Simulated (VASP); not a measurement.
# CrC5 (P-3m1) in VASP: single point with PBE

Aim: the single point of CrC5 with PBE.

Program: VASP 6.6.1. These are calculated values, not measurements. Logs are shortened: lines on timing, memory, paths and dates and some standing lists are left out, and cuts for length are marked.

**1. The cell of the first run**

Symmetry: P-3m1, No. 164, trigonal system. Conventional cell: a = 2.496 Å, b = 2.496 Å, c = 21.987 Å, α = 90.00°, β = 90.00°, γ = 120.00°. Cr (site symmetry 3m) has 6 C at 2.43 Å and 9 Cr at 2.50 to 2.52 Å within 3.2 Å. Within 1.9 Å of C (site symmetry 3m) lie 3 C at 1.44 Å. Within 1.9 Å of C (site symmetry 3m) lie 3 C at 1.44 Å. C (site symmetry 3m) has 3 C at 1.44 Å within 1.9 Å. C (site symmetry 3m) has 3 C at 1.44 Å within 1.9 Å. C (site symmetry 3m) has 3 C at 1.44 Å within 1.9 Å.

**2. Single point, PBE, collinear spin, ferromagnetic start**

Input file INCAR:

```
SYSTEM = CrC5
PREC = Accurate
ENCUT = 700
EDIFF = 1E-6
ISMEAR = 0
SIGMA = 0.2
LREAL = .FALSE.
LASPH = .TRUE.
NELM = 200
ALGO = Normal
ISIF = 2
LWAVE = .FALSE.
LCHARG = .TRUE.
ISPIN = 2
MAGMOM = 3 3 0 0 0 0 0 0 0 0 0 0
LORBIT = 11
LMAXMIX = 4
GGA = PE
LELF = .TRUE.
LVHAR = .TRUE.
NBANDS = 50
GGA_COMPAT = .FALSE.
```

Input file KPOINTS:

```
Automatic mesh
0
G
  7 7 1
  0 0 0
```

Input file POSCAR:

```
CrC5
1.0
    2.4958676018     -0.0000000027      0.0000000000
   -1.2479337986      2.1614847490      0.0000000000
    0.0000000000      0.0000000000     21.9874097107
Cr C
2 10
Direct
    0.6666666667      0.3333333333      0.5471352027
    0.3333333333      0.6666666667      0.4528647973
    0.0000000000      0.0000000000      0.8176868465
    0.6666666667      0.3333333333      0.8176578314
    0.3333333333      0.6666666667     -0.0000342213
    0.6666666667      0.3333333333      0.0000342213
    0.0000000000      0.0000000000      0.1823131535
    0.3333333333      0.6666666667      0.1823421686
    0.0000000000      0.0000000000      0.6363465552
    0.3333333333      0.6666666667      0.6362083237
    0.0000000000      0.0000000000      0.3636534448
    0.6666666667      0.3333333333      0.3637916763
```

Potentials or basis: VASP PAW PBE potentials, release 64 (Cr_sv, C).

The run is started by

```
$ cat potpaw_PBE.64/Cr_sv/POTCAR potpaw_PBE.64/C/POTCAR > POTCAR
$ mpirun -np 1 vasp_std > vasp.out
```

OUTCAR:

```text
SYSTEM = CrC5
   PREC = Accurate
   ENCUT = 700
   EDIFF = 1E-6
   ISMEAR = 0
   LREAL = .FALSE.
   LASPH = .TRUE.
   NELM = 200
   ISIF = 2
   ISPIN = 2
   LORBIT = 11
   GGA = PE

 ion  position               nearest neighbor table
   1  0.667  0.333  0.547-  10 2.43  10 2.43  10 2.43   2 2.52   2 2.52   2 2.52
   2  0.333  0.667  0.453-  12 2.43  12 2.43  12 2.43   1 2.52   1 2.52   1 2.52
   3  0.000  0.000  0.818-   4 1.44   4 1.44   4 1.44
   4  0.667  0.333  0.818-   3 1.44   3 1.44   3 1.44
   5  0.333  0.667  1.000-   6 1.44   6 1.44   6 1.44
   6  0.667  0.333  0.000-   5 1.44   5 1.44   5 1.44
   7  0.000  0.000  0.182-   8 1.44   8 1.44   8 1.44
   8  0.333  0.667  0.182-   7 1.44   7 1.44   7 1.44
   9  0.000  0.000  0.636-  10 1.44  10 1.44  10 1.44
  10  0.333  0.667  0.636-   9 1.44   9 1.44   9 1.44   1 2.43   1 2.43   1 2.43
  11  0.000  0.000  0.364-  12 1.44  12 1.44  12 1.44
  12  0.667  0.333  0.364-  11 1.44  11 1.44  11 1.44   2 2.43   2 2.43   2 2.43

  LATTYP: Found a hexagonal cell.
 ALAT       =     2.4958676018
 C/A-ratio  =     8.8095256715

  Lattice vectors:

 A1 = (   2.4958676018,  -0.0000000027,   0.0000000000)
 A2 = (  -1.2479337986,   2.1614847490,   0.0000000000)
 A3 = (   0.0000000000,   0.0000000000,  21.9874097107)

Analysis of symmetry for initial positions (statically):
=====================================================================
 Subroutine PRICEL returns:
 Original cell was already a primitive cell.

 Routine SETGRP: Setting up the symmetry group for a
 hexagonal supercell.

 Subroutine GETGRP returns: Found 12 space group operations
 (whereof 12 operations were pure point group operations)
 out of a pool of 24 trial point group operations.

The static configuration has the point symmetry D_3d.

Analysis of symmetry for dynamics (positions and initial velocities):
=====================================================================
 Subroutine PRICEL returns:
 Original cell was already a primitive cell.

 Routine SETGRP: Setting up the symmetry group for a
 hexagonal supercell.

 Subroutine GETGRP returns: Found 12 space group operations
 (whereof 12 operations were pure point group operations)
 out of a pool of 24 trial point group operations.

The dynamic configuration has the point symmetry D_3d.

Analysis of structural, dynamic, and magnetic symmetry:
=====================================================================
 Subroutine PRICEL returns:
 Original cell was already a primitive cell.

 Routine SETGRP: Setting up the symmetry group for a
 hexagonal supercell.

 Subroutine GETGRP returns: Found 12 space group operations
 (whereof 12 operations were pure point group operations)
 out of a pool of 24 trial point group operations.

The overall configuration has the point symmetry D_3d.

 Subroutine INISYM returns: Found 12 space group operations
 (whereof 12 operations are pure point group operations),
 and found     1 'primitive' translations

----------------------------------------------------------------------------------------

                                     Primitive cell

  volume of cell :     118.6172

  direct lattice vectors                    reciprocal lattice vectors
     2.495867602 -0.000000003  0.000000000     0.400662279  0.231322474  0.000000000
    -1.247933799  2.161484749  0.000000000     0.000000001  0.462644949  0.000000000
     0.000000000  0.000000000 21.987409711     0.000000000  0.000000000  0.045480573

  length of vectors
     2.495867602  2.495867602 21.987409711     0.462644949  0.462644949  0.045480573

  position of ions in fractional coordinates (direct lattice)
     0.666666667  0.333333333  0.547135203
     0.333333333  0.666666667  0.452864797
     0.000000000  0.000000000  0.817686847
     0.666666667  0.333333333  0.817657831
     0.333333333  0.666666667  0.999965779
     0.666666667  0.333333333  0.000034221
     0.000000000  0.000000000  0.182313153
     0.333333333  0.666666667  0.182342169
     0.000000000  0.000000000  0.636346555
     0.333333333  0.666666667  0.636208324
     0.000000000  0.000000000  0.363653445
     0.666666667  0.333333333  0.363791676

  ion indices of the primitive-cell ions
   primitive index   ion index
                 1           1
                 2           2
                 3           3
                 4           4
                 5           5
                 6           6
                 7           7
[... 20 lines left out ...]

  Length of vectors
     0.066092136  0.066092136  0.045480573

  Shift w.r.t. Gamma in fractional coordinates (k-lattice)
     0.000000000  0.000000000  0.000000000

 Subroutine IBZKPT returns following result:
 ===========================================

 Found      8 irreducible k-points:

 Following reciprocal coordinates:
            Coordinates               Weight
  0.000000  0.000000  0.000000      1.000000
  0.142857  0.000000  0.000000      6.000000
  0.285714  0.000000  0.000000      6.000000
  0.428571  0.000000  0.000000      6.000000
  0.142857  0.142857  0.000000      6.000000
  0.285714  0.142857  0.000000     12.000000
  0.428571  0.142857  0.000000      6.000000
  0.285714  0.285714  0.000000      6.000000
   k-points           NKPTS =      8   k-points in BZ     NKDIM =      8   number of bands    NBANDS=     50
   number of dos      NEDOS =    301   number of ions     NIONS =     12
   total plane-waves  NPLWV = 110592
   dimension x,y,z NGX =    24 NGY =   24 NGZ =  192
   dimension x,y,z NGXF=    48 NGYF=   48 NGZF=  384
   ions per type =               2  10
   NGX,Y,Z   is equivalent  to a cutoff of  15.99, 15.99, 14.52 a.u.
   NGXF,Y,Z  is equivalent  to a cutoff of  31.97, 31.97, 29.03 a.u.
 SYSTEM =  CrC5
   PREC   = accura    normal or accurate (medium, high low for compatibility)
   ISTART =      0    job   : 0-new  1-cont  2-samecut
   ICHARG =      2    charge: 1-file 2-atom 10-const
   ISPIN  =      2    spin polarized calculation?
   LNONCOLLINEAR =      F non collinear calculations
   LSORBIT =      F    spin-orbit coupling
   LASPH  =      T    aspherical Exc in radial PAW
   ENCUT  =  700.0 eV  51.45 Ry    7.17 a.u.   5.38  5.38 47.43*2*pi/ulx,y,z
   NELM   =    200;   NELMIN=  2; NELMDL= -5     # of ELM steps
   EDIFF  = 0.1E-05   stopping-criterion for ELM
   LREAL  =      F    real-space projection
   EDIFFG = 0.1E-04   stopping-criterion for IOM
   NSW    =      0    number of steps for IOM
   IBRION =     -1    ionic relax: 0-MD 1-quasi-New 2-CG
   NFREE  =      0    steps in history (QN), initial steepest desc. (CG)
   ISIF   =      2    stress and relaxation
   ISYM   =      2    0-nonsym 1-usesym 2-fastsym
   POTIM  = 0.5000    time-step for ionic-motion
   TEBEG  =    0.0;   TEEND  =   0.0 temperature during run
   PSTRESS=    0.0 pullay stress
   NELECT =      68.0000    total number of electrons
   NUPDOWN=      -1.0000    fix difference up-down
   EMIN   =  10.00;   EMAX   =-10.00  energy-range for DOS
   EFERMI =   0.00;   METHOD = LEGACY
   ISMEAR =     0;   SIGMA  =   0.20  broadening in eV -4-tet -1-fermi 0-gaus
   EFERMI_NEDOS =   21; number of points for ismear=-14 and -15
   IALGO  =     38    algorithm
   IMIX   =      4    mixing-type and parameters
     AMIX     =   0.40;   BMIX     =  1.00
     AMIX_MAG =   1.60;   BMIX_MAG =  1.00
  volume/ion in A,a.u.               =       9.88        66.71
  Fermi-wavevector in a.u.,A,eV,Ry     =   1.359968  2.569966 25.164134  1.849512
  Thomas-Fermi vector in A             =   2.486670
   LORBIT       =     11    0 simple, 1 ext, 2 COOP (PROOUT), +10 PAW based schemes
   GGA     = PE    functional components
   LHFCALC =     F    Hartree Fock is set to
   AEXX    =    0.0000 exact exchange contribution
   IVDW    =     0    specifies the selected vdW correction
   LEPSILON=     F    determine dielectric tensor
   LRPA    =     F    only Hartree local field effects (RPA)
 spin polarized calculation
 Gauss-broadening in eV      SIGMA  =   0.20
  energy-cutoff  :      700.00
  volume of cell :      118.62
 maximum number of plane-waves:      5087
 NGX is ok and might be reduce to    24

 number of electron      68.0000012 magnetization       1.0710781

 Free energy of the ion-electron system (eV)
  ---------------------------------------------------
  ext. energy  EPLUGINS =         0.00000000
  ---------------------------------------------------
  free energy    TOTEN  =      -108.70520218 eV

  energy without entropy =     -108.64671426  energy(sigma->0) =     -108.67595822

 E-fermi :   6.9583     XC(G=0): -10.3967

 val. band max:        6.9018763528   @ k =   0.2857   0.2857   0.0000
 cond. band min:       6.9781577226   @ k =   0.1429   0.0000   0.0000
 fundamental gap:      0.0762813698
 Fermi energy:         6.9582748970

 spin component 1

 k-point     1 :       0.0000    0.0000    0.0000
  band No.  band energies     occupation
      1     -65.0215      1.00000
      2     -64.9198      1.00000
      3     -36.6137      1.00000
      4     -36.1294      1.00000
      5     -35.8777      1.00000
      6     -35.8777      1.00000
[... 381 lines left out ...]
     45      15.6087      0.00000
     46      15.8325      0.00000
 Fermi energy:         6.9582748970

 spin component 2

 k-point     1 :       0.0000    0.0000    0.0000
  band No.  band energies     occupation
      1     -64.4803      1.00000
      2     -64.3777      1.00000
      3     -36.0494      1.00000
      4     -35.5583      1.00000
      5     -35.3580      1.00000
      6     -35.3580      1.00000
[... 381 lines left out ...]
     45      15.8142      0.00000
     46      15.9199      0.00000
 [bands above 46 left out]

------------------------ aborting loop because EDIFF is reached ----------------------------------------

  FORCE on cell =-STRESS in cart. coord.  units (eV):
  Direction    XX          YY          ZZ          XY          YZ          ZX
  --------------------------------------------------------------------------------------
  -------------------------------------------------------------------------------------
  Total       -0.2364752     -0.2364752     -0.1901619      0.0000000     -0.0000000     -0.0000000
  in kB       -3.1940988     -3.1940988     -2.5685398      0.0000000     -0.0000000     -0.0000000
  external PRESSURE =      -2.9855791 kB  Pullay stress =       0.0000000 kB

 VOLUME and BASIS-vectors are now :
 -----------------------------------------------------------------------------
  energy-cutoff  :      700.00
  volume of cell :      118.62
      direct lattice vectors                 reciprocal lattice vectors
     2.495867602 -0.000000003  0.000000000     0.400662279  0.231322474  0.000000000
    -1.247933799  2.161484749  0.000000000     0.000000001  0.462644949  0.000000000
     0.000000000  0.000000000 21.987409711     0.000000000  0.000000000  0.045480573

 POSITION                                       TOTAL-FORCE (eV/Angst)
 -----------------------------------------------------------------------------------
      1.24793      0.72049     12.03009         0.000000     -0.000000     -0.016998
      0.00000      1.44099      9.95732        -0.000000      0.000000      0.016998
      0.00000      0.00000     17.97882         0.000000      0.000000     -0.010490
      1.24793      0.72049     17.97818        -0.000000      0.000000      0.009540
      0.00000      1.44099     21.98666        -0.000000     -0.000000      0.026218
      1.24793      0.72049      0.00075         0.000000      0.000000     -0.026218
      0.00000      0.00000      4.00859         0.000000     -0.000000      0.010490
      0.00000      1.44099      4.00923         0.000000     -0.000000     -0.009540
      0.00000      0.00000     13.99161         0.000000     -0.000000     -0.004134
      0.00000      1.44099     13.98857        -0.000000     -0.000000     -0.016137
      0.00000      0.00000      7.99580        -0.000000      0.000000      0.004134
      1.24793      0.72049      7.99884         0.000000      0.000000      0.016137
 -----------------------------------------------------------------------------------
    total drift:                                0.000000      0.000000      0.000000

  FREE ENERGIE OF THE ION-ELECTRON SYSTEM (eV)
  ---------------------------------------------------
  free  energy   TOTEN  =      -108.7052021832 eV

  energy  without entropy=     -108.6467142639  energy(sigma->0) =     -108.67595822

 total charge

# of ion       s       p       d       tot
------------------------------------------
    1        2.175   6.004   3.710  11.888
    2        2.175   6.004   3.710  11.888
    3        0.852   1.753   0.000   2.605
    4        0.852   1.752   0.000   2.605
    5        0.852   1.753   0.000   2.605
    6        0.852   1.753   0.000   2.605
    7        0.852   1.753   0.000   2.605
    8        0.852   1.752   0.000   2.605
    9        0.844   1.782   0.000   2.626
   10        0.844   1.782   0.000   2.626
   11        0.844   1.782   0.000   2.626
   12        0.844   1.782   0.000   2.626
--------------------------------------------------
tot         12.840  29.651   7.419  49.911

 magnetization (x)

# of ion       s       p       d       tot
------------------------------------------
    1        0.002   0.003   0.477   0.482
    2        0.002   0.003   0.477   0.482
    3       -0.000  -0.000   0.000  -0.000
    4        0.000   0.000   0.000   0.000
    5        0.000   0.000   0.000   0.000
    6        0.000   0.000   0.000   0.000
    7       -0.000  -0.000   0.000  -0.000
    8        0.000   0.000   0.000   0.000
    9        0.001   0.001   0.000   0.001
   10       -0.000  -0.008   0.000  -0.008
   11        0.001   0.001   0.000   0.001
   12       -0.000  -0.008   0.000  -0.008
--------------------------------------------------
tot          0.005  -0.008   0.953   0.950
```

Wall time 7.1 min (1 thread of Intel Xeon Platinum 8488C (Sapphire Rapids), shared host); peak memory 0.43 GiB.

Results:

```yaml
Free_energy: -108.7052 eV
Pressure: -0.3 GPa
Largest_force: 0.026 eV/Å
Net_moment: 1.07 μB per cell
Site_moments: Cr +0.48; C -0.00, +0.00, -0.01 (each value once) μB
Valence_electrons_inside_the_program's_atomic_spheres: Cr 11.89; C 2.60, 2.63 (each value once)
```

Forces on the atoms (eV/Å):
```
Cr   0.000  0.000 -0.017
Cr   0.000  0.000  0.017
C    0.000  0.000 -0.010
C    0.000  0.000  0.010
C    0.000  0.000  0.026
C    0.000  0.000 -0.026
C    0.000  0.000  0.010
C    0.000  0.000 -0.010
C    0.000  0.000 -0.004
C    0.000  0.000 -0.016
C    0.000  0.000  0.004
C    0.000  0.000  0.016
```

Levels at points of the mesh, in eV from the Fermi level:
Spin up:
```
           k point  band 33  band 34  band 35  band 36  band 37  band 38
(0.00, 0.00, 0.00)    -0.85    -0.69    -0.69     0.60     0.60     1.26
```
Spin down:
| k point | band 30 | band 31 | band 32 | band 33 | band 34 | band 35 | band 36 | band 37 |
| --- | --- | --- | --- | --- | --- | --- | --- | --- |
| (0.00, 0.00, 0.00) | -4.06 | -1.10 | -0.44 | -0.44 | -0.25 | -0.25 | 1.24 | 1.24 |

Caveat: the k points lie up to 0.42 Å⁻¹ apart; this functional lacks dispersion, which binds layers or chains, so the pressure and a relaxed spacing across them are unreliable.
